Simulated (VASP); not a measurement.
# GaAs (R3m) in VASP: settings compared, part 3 of 3

VASP 6.6.1. Earlier steps stand in the parts before.

## Step 5: Single point, r2SCAN (epitaxial 111 strain +3.0%)

The input, POSCAR:

```
GaAs
1.0
   -0.0794366462      2.8386410021      2.8386410021
    2.8386410021     -0.0794366462      2.8386410021
    2.8386410021      2.8386410021     -0.0794366462
Ga As
1 1
Direct
   -0.0017110501     -0.0017110501     -0.0017110501
    0.2517110501      0.2517110501      0.2517110501
```

The input, INCAR.step1:

```
PREC     = Accurate       # precision mode
ENCUT    = 520            # plane-wave cutoff, eV
ISMEAR   = -1             # smearing method
SIGMA    = 0.02           # smearing width, eV
LREAL    = False          # projectors in reciprocal space
LASPH    = True           # aspherical terms in the spheres
NELM     = 80             # most SCF steps
NBANDS   = 16             # bands
GGA      = PE             # functional
ALGO     = Normal         # electronic algorithm
EDIFF    = 1E-4           # SCF threshold, eV
LWAVE    = True           # write WAVECAR
LCHARG   = False          # write CHGCAR
```

The input, INCAR.step2:

```
PREC     = Accurate       # precision mode
ENCUT    = 520            # plane-wave cutoff, eV
EDIFF    = 1E-7           # SCF threshold, eV
ISMEAR   = -1             # smearing method
SIGMA    = 0.02           # smearing width, eV
LREAL    = False          # projectors in reciprocal space
LASPH    = True           # aspherical terms in the spheres
NELM     = 80             # most SCF steps
ALGO     = Normal         # electronic algorithm
ISIF     = 2              # what is computed and relaxed
LWAVE    = False          # write WAVECAR
LCHARG   = False          # write CHGCAR
METAGGA  = R2SCAN         # meta-GGA
LMIXTAU  = True         
NBANDS   = 16             # bands
ISTART   = 1
```

The input, KPOINTS:

```
Automatic mesh
0
Gamma
  8 8 8
```

Potentials or basis: VASP PAW PBE potentials, release 64 (Ga_d, As).

Run with:

```bash
cat potpaw_PBE.64/Ga_d/POTCAR potpaw_PBE.64/As/POTCAR > POTCAR
cp INCAR.step1 INCAR
mpirun -np 1 vasp_std > vasp.out
cp INCAR.step2 INCAR
mpirun -np 1 vasp_std > vasp.out
```

OUTCAR:

```text
PREC = Accurate
   ENCUT = 520
   EDIFF = 1E-7
   ISMEAR = -1
   LREAL = False
   LASPH = True
   NELM = 80
   ISIF = 2
   METAGGA = R2SCAN
   ISTART = 1

 ion  position               nearest neighbor table
   1  0.998  0.998  0.998-   2 2.46   2 2.51   2 2.51   2 2.51
   2  0.252  0.252  0.252-   1 2.46   1 2.51   1 2.51   1 2.51

  LATTYP: Found a trigonal (rhomboedric) cell.
 ALAT       =     4.0152304614
 COS(alpha) =     0.4718312119

  Lattice vectors:

 A1 = (  -0.0794366462,   2.8386410021,   2.8386410021)
 A2 = (   2.8386410021,  -0.0794366462,   2.8386410021)
 A3 = (   2.8386410021,   2.8386410021,  -0.0794366462)

Analysis of symmetry for initial positions (statically):
=====================================================================
 Subroutine PRICEL returns:
 Original cell was already a primitive cell.

 Routine SETGRP: Setting up the symmetry group for a
 trigonal (rhombohedral) supercell.

 Subroutine GETGRP returns: Found  6 space group operations
 (whereof  6 operations were pure point group operations)
 out of a pool of 12 trial point group operations.

The static configuration has the point symmetry C_3v.

Analysis of symmetry for dynamics (positions and initial velocities):
=====================================================================
 Subroutine PRICEL returns:
 Original cell was already a primitive cell.

 Routine SETGRP: Setting up the symmetry group for a
 trigonal (rhombohedral) supercell.

 Subroutine GETGRP returns: Found  6 space group operations
 (whereof  6 operations were pure point group operations)
 out of a pool of 12 trial point group operations.

The dynamic configuration has the point symmetry C_3v.

 Subroutine INISYM returns: Found  6 space group operations
 (whereof  6 operations are pure point group operations),
 and found     1 'primitive' translations

----------------------------------------------------------------------------------------

                                     Primitive cell

  volume of cell :      47.6666

  direct lattice vectors                    reciprocal lattice vectors
    -0.079436646  2.838641002  2.838641002    -0.168914187  0.173777174  0.173777174
     2.838641002 -0.079436646  2.838641002     0.173777174 -0.168914187  0.173777174
     2.838641002  2.838641002 -0.079436646     0.173777174  0.173777174 -0.168914187

  length of vectors
     4.015230461  4.015230461  4.015230461     0.298209683  0.298209683  0.298209683

  position of ions in fractional coordinates (direct lattice)
     0.998288950  0.998288950  0.998288950
     0.251711050  0.251711050  0.251711050

  ion indices of the primitive-cell ions
   primitive index   ion index
                 1           1
                 2           2

----------------------------------------------------------------------------------------

 KPOINTS: Automatic mesh

Automatic generation of k-mesh.
 Grid dimensions read from file:
 generate k-points for:    8    8    8

 Generating k-lattice:

  Cartesian coordinates                     Fractional coordinates (reciprocal lattice)
    -0.021114273  0.021722147  0.021722147     0.125000000  0.000000000  0.000000000
     0.021722147 -0.021114273  0.021722147     0.000000000  0.125000000  0.000000000
     0.021722147  0.021722147 -0.021114273     0.000000000  0.000000000  0.125000000

  Length of vectors
     0.037276210  0.037276210  0.037276210

  Shift w.r.t. Gamma in fractional coordinates (k-lattice)
     0.000000000  0.000000000  0.000000000

 Subroutine IBZKPT returns following result:
 ===========================================

 Found     65 irreducible k-points:

 Following reciprocal coordinates:
            Coordinates               Weight
  0.000000  0.000000  0.000000      1.000000
  0.125000  0.000000  0.000000      6.000000
  0.250000  0.000000  0.000000      6.000000
  0.375000  0.000000  0.000000      6.000000
  0.500000  0.000000  0.000000      3.000000
  0.125000  0.125000  0.000000      6.000000
[... 16 lines left out ...]
  0.250000  0.125000  0.125000      6.000000
  0.375000  0.125000  0.125000      6.000000
 [... further k-points ...]
   k-points           NKPTS =     65   k-points in BZ     NKDIM =     65   number of bands    NBANDS=     16
   number of dos      NEDOS =    301   number of ions     NIONS =      2
   total plane-waves  NPLWV =  27000
   dimension x,y,z NGX =    30 NGY =   30 NGZ =   30
   dimension x,y,z NGXF=    60 NGYF=   60 NGZF=   60
   ions per type =               1   1
   NGX,Y,Z   is equivalent  to a cutoff of  12.42, 12.42, 12.42 a.u.
   NGXF,Y,Z  is equivalent  to a cutoff of  24.84, 24.84, 24.84 a.u.
 SYSTEM =  unknown system
   PREC   = accura    normal or accurate (medium, high low for compatibility)
   ISTART =      1    job   : 0-new  1-cont  2-samecut
   ICHARG =      0    charge: 1-file 2-atom 10-const
   ISPIN  =      1    spin polarized calculation?
   LNONCOLLINEAR =      F non collinear calculations
   LSORBIT =      F    spin-orbit coupling
   LASPH  =      T    aspherical Exc in radial PAW
   ENCUT  =  520.0 eV  38.22 Ry    6.18 a.u.   7.47  7.47  7.47*2*pi/ulx,y,z
   NELM   =     80;   NELMIN=  2; NELMDL=  0     # of ELM steps
   EDIFF  = 0.1E-06   stopping-criterion for ELM
   LREAL  =      F    real-space projection
   EDIFFG = 0.1E-05   stopping-criterion for IOM
   NSW    =      0    number of steps for IOM
   IBRION =     -1    ionic relax: 0-MD 1-quasi-New 2-CG
   NFREE  =      0    steps in history (QN), initial steepest desc. (CG)
   ISIF   =      2    stress and relaxation
   ISYM   =      2    0-nonsym 1-usesym 2-fastsym
   POTIM  = 0.5000    time-step for ionic-motion
   TEBEG  =    0.0;   TEEND  =   0.0 temperature during run
   PSTRESS=    0.0 pullay stress
   NELECT =      18.0000    total number of electrons
   NUPDOWN=      -1.0000    fix difference up-down
   EMIN   =  10.00;   EMAX   =-10.00  energy-range for DOS
   EFERMI =   0.00;   METHOD = LEGACY
   ISMEAR =    -1;   SIGMA  =   0.02  broadening in eV -4-tet -1-fermi 0-gaus
   EFERMI_NEDOS =   21; number of points for ismear=-14 and -15
   IALGO  =     38    algorithm
   IMIX   =      4    mixing-type and parameters
     AMIX     =   0.40;   BMIX     =  1.00
     AMIX_MAG =   1.60;   BMIX_MAG =  1.00
  volume/ion in A,a.u.               =      23.83       160.84
  Fermi-wavevector in a.u.,A,eV,Ry     =   1.183298  2.236109 19.050799  1.400194
  Thomas-Fermi vector in A             =   2.319535
   LORBIT       =      0    0 simple, 1 ext, 2 COOP (PROOUT), +10 PAW based schemes
   METAGGA = R2SCAN    functional components
   LHFCALC =     F    Hartree Fock is set to
   AEXX    =    0.0000 exact exchange contribution
   IVDW    =     0    specifies the selected vdW correction
   LEPSILON=     F    determine dielectric tensor
   LRPA    =     F    only Hartree local field effects (RPA)
 non-spin polarized calculation
  energy-cutoff  :      520.00
  volume of cell :       47.67
 maximum number of plane-waves:      1303
 NGX is ok and might be reduce to    30
   NGX = 15   NGY = 15   NGZ = 15

 number of electron      18.0000002 magnetization

 Free energy of the ion-electron system (eV)
  ---------------------------------------------------
  ext. energy  EPLUGINS =         0.00000000
  ---------------------------------------------------
  free energy    TOTEN  =       -27.01367650 eV

  energy without entropy =      -27.01367645  energy(sigma->0) =      -27.01367647

 E-fermi :   3.5356     XC(G=0): -10.0013

 val. band max:        3.3256671370   @ k =   0.0000   0.0000   0.0000
 cond. band min:       3.7454390580   @ k =   0.0000   0.0000   0.0000
 fundamental gap:      0.4197719210
 Fermi energy:         3.5355521873

 k-point     1 :       0.0000    0.0000    0.0000
  band No.  band energies     occupation
      1     -11.9673      2.00000
      2     -11.9650      2.00000
      3     -11.9650      2.00000
      4     -11.8892      2.00000
      5     -11.8892      2.00000
      6      -9.6376      2.00000
[... 8 lines left out ...]
     15      13.7031      0.00000
     16      13.7031      0.00000
[... 419 lines left out ...]
 k-point    24 :       0.3750    0.1250    0.1250
  band No.  band energies     occupation
      1     -12.0190      2.00000
      2     -11.9507      2.00000
      3     -11.9494      2.00000
      4     -11.8922      2.00000
      5     -11.8858      2.00000
      6      -8.6073      2.00000
[... 8 lines left out ...]
     15      13.7136      0.00000
     16      14.8289      0.00000

 [... further k-points ...]

------------------------ aborting loop because EDIFF is reached ----------------------------------------

  FORCE on cell =-STRESS in cart. coord.  units (eV):
  Direction    XX          YY          ZZ          XY          YZ          ZX
  --------------------------------------------------------------------------------------
  -------------------------------------------------------------------------------------
  Total       -0.8666748     -0.8666748     -0.8666748      0.4455124      0.4455124      0.4455124
  in kB      -29.1307837    -29.1307837    -29.1307837     14.9746178     14.9746178     14.9746178
  external PRESSURE =     -29.1307837 kB  Pullay stress =       0.0000000 kB

 VOLUME and BASIS-vectors are now :
 -----------------------------------------------------------------------------
  energy-cutoff  :      520.00
  volume of cell :       47.67
      direct lattice vectors                 reciprocal lattice vectors
    -0.079436646  2.838641002  2.838641002    -0.168914187  0.173777174  0.173777174
     2.838641002 -0.079436646  2.838641002     0.173777174 -0.168914187  0.173777174
     2.838641002  2.838641002 -0.079436646     0.173777174  0.173777174 -0.168914187

 POSITION                                       TOTAL-FORCE (eV/Angst)
 -----------------------------------------------------------------------------------
      5.58827      5.58827      5.58827        -0.001320     -0.001320     -0.001320
      1.40904      1.40904      1.40904         0.001320      0.001320      0.001320
 -----------------------------------------------------------------------------------
    total drift:                               -0.004663     -0.004663     -0.004663

  FREE ENERGIE OF THE ION-ELECTRON SYSTEM (eV)
  ---------------------------------------------------
  free  energy   TOTEN  =       -27.0136764988 eV

  energy  without entropy=      -27.0136764490  energy(sigma->0) =      -27.01367647
```

It took 2.4 min on 1 thread of Intel Xeon Platinum 8375C at 2.90GHz (Ice Lake), shared host; peak memory 0.2 GiB.

Results:

```
Free energy            : -27.0137 eV
Pressure               : -2.9 GPa
Band gap on the k mesh : 0.42 eV
```

Forces in eV/Å, atoms in the order of the input:
```
Ga  -0.001 -0.001 -0.001
As   0.001  0.001  0.001
```

Stress tensor (GPa, compression positive):
```
-2.91  1.50  1.50
 1.50 -2.91  1.50
 1.50  1.50 -2.91
```

Levels at points of the mesh, in eV from the valence-band top:
```
           k point  band 5  band 6  band 7  band 8  band 9  band 10  band 11  band 12  band 13  band 14
(0.00, 0.00, 0.00)  -15.21  -12.96   -0.22   -0.22    0.00     0.42     3.75     3.75     4.25     7.94
(0.50, 0.00, 0.00)  -15.21  -11.33   -6.68   -1.23   -1.11     1.18     4.81     4.99     8.14    10.44
(0.50, 0.50, 0.00)  -15.20  -10.57   -6.88   -2.87   -2.56     1.54     2.00    10.01    10.31    11.25
(0.50, 0.50, 0.50)  -15.21  -11.12   -6.60   -1.43   -1.43     0.67     4.64     4.64     7.84    10.82
```

Caveat: the cell differs from its parent crystal (epitaxial 111 strain +3.0%); semilocal functionals underestimate gaps, and a narrow one can read as zero; the PAW data sets were made with another functional, which shifts forces and pressure a little.

## Step 6: Single point, HSE06 (epitaxial 111 strain -1.0%)

The input, POSCAR:

```
GaAs
1.0
    0.0273834546      2.8321376990      2.8321376990
    2.8321376990      0.0273834546      2.8321376990
    2.8321376990      2.8321376990      0.0273834546
Ga As
1 1
Direct
    0.0006454996      0.0006454996      0.0006454996
    0.2493545004      0.2493545004      0.2493545004
```

The input, INCAR.step1:

```
PREC     = Accurate       # precision mode
ENCUT    = 520            # plane-wave cutoff, eV
EDIFF    = 1E-5           # SCF threshold, eV
ISMEAR   = 0              # smearing method
SIGMA    = 0.01           # smearing width, eV
LREAL    = False          # projectors in reciprocal space
LASPH    = True           # aspherical terms in the spheres
NELM     = 80             # most SCF steps
ALGO     = Normal         # electronic algorithm
ISIF     = 2              # what is computed and relaxed
LWAVE    = True           # write WAVECAR
LCHARG   = False          # write CHGCAR
NBANDS   = 16             # bands
GGA      = PE             # functional
KPAR     = 4
```

The input, INCAR.step2:

```
PREC     = Accurate       # precision mode
ENCUT    = 520            # plane-wave cutoff, eV
EDIFF    = 1E-6           # SCF threshold, eV
ISMEAR   = 0              # smearing method
SIGMA    = 0.01           # smearing width, eV
LREAL    = False          # projectors in reciprocal space
LASPH    = True           # aspherical terms in the spheres
NELM     = 80             # most SCF steps
ALGO     = Normal         # electronic algorithm
ISIF     = 2              # what is computed and relaxed
LWAVE    = False          # write WAVECAR
LCHARG   = False          # write CHGCAR
GGA      = PE             # functional
LHFCALC  = True           # exact exchange
HFSCREEN = 0.2079         # screening, 1/A
PRECFOCK = Normal       
NBANDS   = 16             # bands
ISTART   = 1            
KPAR     = 4
```

The input, KPOINTS:

```
Automatic mesh
0
Gamma
  6 6 6
```

Potentials or basis: VASP PAW PBE potentials, release 64 (Ga_d, As).

Run with:

```bash
cat potpaw_PBE.64/Ga_d/POTCAR potpaw_PBE.64/As/POTCAR > POTCAR
cp INCAR.step1 INCAR
mpirun -np 4 vasp_std > vasp.out
cp INCAR.step2 INCAR
mpirun -np 4 vasp_std > vasp.out
```

Wall time 34 min (4 MPI ranks of Oxide Virtual Turin-like, shared host); peak memory 0.27 GiB.

Results (log left out):

* Free energy: -9.8405 eV
* Pressure: 1.7 GPa
* Band gap on the k mesh: 1.45 eV

Forces on the atoms (eV/Å):
```
Ga   0.001  0.001  0.001
As  -0.001 -0.001 -0.001
```

Stress tensor (GPa, compression positive):
```
 1.70 -0.61 -0.61
-0.61  1.70 -0.61
-0.61 -0.61  1.70
```

Levels at points of the mesh, in eV from the valence-band top:
| k point | band 5 | band 6 | band 7 | band 8 | band 9 | band 10 | band 11 | band 12 | band 13 | band 14 |
| --- | --- | --- | --- | --- | --- | --- | --- | --- | --- | --- |
| (0.00, 0.00, 0.00) | -17.34 | -14.07 | -0.12 | 0.00 | 0.00 | 1.45 | 4.40 | 4.56 | 4.56 | 8.57 |
| (0.50, 0.00, 0.00) | -17.33 | -12.10 | -7.29 | -1.34 | -1.28 | 1.71 | 5.37 | 5.43 | 8.59 | 11.63 |
| (0.50, 0.50, 0.00) | -17.33 | -11.29 | -7.46 | -3.03 | -2.92 | 1.99 | 2.31 | 11.52 | 11.54 | 12.32 |
| (0.50, 0.50, 0.50) | -17.34 | -12.18 | -7.32 | -1.21 | -1.21 | 1.91 | 5.50 | 5.50 | 8.70 | 11.53 |

Caveat: the cell differs from its parent crystal (epitaxial 111 strain -1.0%); the PAW data sets were made with another functional, which shifts forces and pressure a little. A k mesh can miss the band edges.

## Step 7: The runs side by side

```tsv
level	cell	k mesh	smearing	grid for exact exchange (PRECFOCK)	share of exact exchange	screening parameter	gap on the mesh (eV)	pressure (GPa)
r2SCAN	a = 4.005 Å, angles 59.4°, 2 atoms, epitaxial 111 strain -1.0%	8 × 8 × 8	gaussian 0.01 eV	-	-	-	1.02	1.3
r2SCAN	a = 4.009 Å, angles 60.6°, 2 atoms, epitaxial 111 strain +1.0%	8 × 8 × 8	gaussian 0.01 eV	-	-	-	0.75	-1.0
r2SCAN	a = 4.012 Å, angles 61.2°, 2 atoms, epitaxial 111 strain +2.0%	8 × 8 × 8	fermi-dirac 0.02 eV	-	-	-	0.57	-2.0
r2SCAN	a = 4.015 Å, angles 61.8°, 2 atoms, epitaxial 111 strain +3.0%	8 × 8 × 8	fermi-dirac 0.02 eV	-	-	-	0.42	-2.9
HSE06	a = 4.005 Å, angles 59.4°, 2 atoms, epitaxial 111 strain -1.0%	6 × 6 × 6	gaussian 0.01 eV	Normal	0.25	0.2079 1/Å	1.45	1.7
```

Alike in all rows: task single point; potentials or basis VASP PAW PBE potentials, release 64 (Ga_d, As); no spin polarisation; cutoff (eV) 520.

Caveats: the PAW data sets were made with another functional, which shifts forces and pressure a little; semilocal functionals underestimate gaps, and a narrow one can read as zero (at least some runs).

Absolute energies hang on the potentials; compare differences alone.
